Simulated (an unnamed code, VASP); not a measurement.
## NbP in VASP and in the unnamed code

Contents of INCAR:

```
SYSTEM = NbP
PREC = Accurate ; ENCUT = 500
EDIFF = 1E-6 ; ISMEAR = -1
SIGMA = 0.0371 ; LREAL = .False.
LASPH = .True. ; NELM = 200
ALGO = Normal ; ISIF = 2
LWAVE = .False. ; LCHARG = .True.
ISPIN = 2 ; MAGMOM = -0.87 -0.87 0 0
LORBIT = 11 ; LMAXMIX = 4
LDAU = .True. ; LDAUTYPE = 2
LDAUL = 2 -1 ; LDAUU = 1.94 0
LDAUJ = 0 0 ; LDAUPRINT = 1
GGA = PE ; LELF = .True.
LVHAR = .True. ; NBANDS = 30
GGA_COMPAT = .False.
```

File KPOINTS:

```
regular mesh
0
Gamma
  6 6 6
  0 0 0
```

Contents of POSCAR:

```
NbP
1.0
    5.2318014400      2.6159007200      2.6159007200
    2.6159007200      5.2318014400      2.6159007200
    2.6159007200      2.6159007200      5.2318014400
Nb P
2 2
Direct
    0.0000000000      0.0000000000      0.0000000000
    0.5000000000      0.5000000000      0.5000000000
    0.2500000000      0.2500000000      0.2500000000
    0.7500000000      0.7500000000      0.7500000000
```

Input for the unnamed code:

```yaml
crystal:
  lattice:
    - [5.23180144, 2.61590072, 2.61590072]
    - [2.61590072, 5.23180144, 2.61590072]
    - [2.61590072, 2.61590072, 5.23180144]
  atoms:
    - { symbol: Nb, position: [0.0, 0.0, 0.0], spin: -0.87 }
    - { symbol: Nb, position: [0.5, 0.5, 0.5], spin: -0.87 }
    - { symbol: P, position: [0.25, 0.25, 0.25] }
    - { symbol: P, position: [0.75, 0.75, 0.75] }
kpoints:
  mp_grid: { grid: [6, 6, 6], shift: [0, 0, 0] }
magnetization:
  spin_polarized: true
scf:
  occupations: { method: fermi_dirac, width: 0.0371 }
  lower_state_search: "off"
  max_iter: 200
hamiltonian:
  pseudopotentials: { kind: paw }
  xc: pbe
  hubbard:
    projectors: all-electron-ortho-atomic
    sites: [{ species: Nb, l: d, u_eff: 1.94 }]
basis:
  ecutwfc: 420
  fft_grid_basis: typed
output:
  forces: true
  stress: true
  eigenvalues: true
  bader: true
  populations: true
  elf: true
  write_potential: true
  volumetric_format: npy
  dos:
    e_range: [-12, 8]
    de: 0.05
    projected: { site_lists: { Nb: [Nb], P: [P] } }
checkpoint:
  read: saved_state
```

Alike in both runs: task single point; functional PBE; k mesh 6 × 6 × 6; occupations fermi-dirac, width 0.0371 eV; collinear spin; Hubbard terms Nb d U = 1.94 eV.

|  | VASP | unnamed code |
| --- | --- | --- |
| version | VASP 6.6.1 | unnamed code |
| potentials or method | VASP PAW PBE potentials, release 64 (Nb_sv, P), cutoff 500 eV | PAW plane waves |
| valence electrons in the cell | 36 | 36 |

The unnamed code gave:

| Quantity | Value |
| --- | --- |
| pressure (GPa) | -10.9 |
| traceless stress, the component that is largest in VASP (GPa) | -0.17 |
| net moment per atom (μB) | 0.34 |
| size of the moment on the site where the two differ most (μB) | 0.50 |

Task: Which values does VASP return?

Result: Pressure (GPa): -11.2; traceless stress, the component that is largest in VASP (GPa): -0.18; net moment per atom (μB): 0.00; size of the moment on the site where the two differ most (μB): 0.00.

The net moments are unlike, so the other rows may belong to different states. Site moments also hang on the region over which each program counts them. The programs project onto different local orbitals, so the same U acts differently, and such runs can settle in different states. The unnamed code's warnings: filled band counts differ across k points, stability check not made.
